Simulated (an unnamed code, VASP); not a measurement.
## One calculation of K, two programs

```xyz
2
Lattice="3.4389 0.0000 0.0000 -1.7195 2.9782 0.0000 0.0000 0.0000 5.5711" Properties=species:S:1:pos:R:3 pbc="T T T"
K     0.0000    1.9855    1.3928
K     1.7195    0.9927    4.1783
```

Change from the starting cell: volume scaled by 0.4, LAPW.

Alike in both runs: task single point; functional PBEsol; k mesh 10 × 10 × 5; occupations fermi-dirac, width 0.05 eV; no spin polarisation.

|  | VASP | unnamed code |
| --- | --- | --- |
| version | VASP 6.6.1 | unnamed code |
| potentials or method | VASP PAW PBE potentials, release 64 (K_sv), cutoff 520 eV | all-electron LAPW, scalar-relativistic |

|  | VASP | unnamed code | unnamed code less VASP |
| --- | --- | --- | --- |
| pressure (GPa) | 16.3 | 16.3 | -0.02 |
| traceless stress, the component that is largest in VASP (GPa) | 0.33 | 0.33 | 0.000 |

VASP's potentials were made for PBE, not for PBEsol. The unnamed code ran all-electron here, and VASP with PAW potentials.

Cost of the runs:

- unnamed code: 6.7 s of wall time on 1 thread of an Arm Neoverse V1, started by `dft run input.yaml --threads 1 --pin off --max-ram 2048MiB --backend cpu --events-out ev --progress --plain --runs-dir out`.

Each run was timed once on a shared host, so it is rough. A time includes anything else that the run computed. The unnamed code was a development build. These times show the scale of the cost.
